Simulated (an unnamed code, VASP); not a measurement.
Two plane-wave programs on Cu

```xyz
1
Lattice="0.0000 1.8242 1.7884 1.7884 0.0000 1.7884 1.7884 1.8242 0.0000" Properties=species:S:1:pos:R:3 pbc="T T T"
Cu    0.0000    0.0000    0.0000
```

Change from the starting cell: strain +0.0200 x Voigt [0, 1, 0, 0, 0, 0], atoms carried along.

Alike in both runs: task single point; functional r2SCAN; k mesh 28 × 28 × 28; occupations gaussian, width 0.15 eV; no spin polarisation.

|  | VASP | unnamed code |
| --- | --- | --- |
| version | VASP 6.6.1 | unnamed code |
| potentials or method | VASP PAW PBE potentials, release 64 (Cu) | scalar-relativistic, plane waves, PAW |
| plane-wave cutoff (eV) | 520 | 500 |
| valence electrons in the cell | 11 | 19 |

|  | VASP | unnamed code | unnamed code less VASP |
| --- | --- | --- | --- |
| gap on the k mesh at the Fermi level (eV) | none | none | - |
| pressure (GPa) | -2.5 | -3.1 | -0.60 |
| traceless stress, the component that is largest in VASP (GPa) | -0.88 | -0.86 | +0.014 |

VASP's potentials were made for PBE, not for r2SCAN. A gap of «none» marks a metal or a gap that the smearing closes. VASP's potentials hold 11 valence electrons a cell and the unnamed code's 19, so a difference there can come from the potentials and not from the codes.

Run times:

|  | VASP | unnamed code |
| --- | --- | --- |
| wall time | not given | 63 s |
| run on | 1 core | 1 thread |
| processor | Intel Xeon 6975P-C (Granite Rapids) | Intel Xeon at 2.5 GHz (Skylake/Cascade Lake) |
| launch command | `mpirun -np 1 vasp_std > vasp.out` | `dft run input.yaml --threads 1 --pin off --max-ram 2560MiB --backend cpu --events-out ev --progress --plain --runs-dir out` |

Each time is that of a single run on a host shared with other jobs, which can slow it. A time includes anything else that the run computed. The unnamed code was a development build.
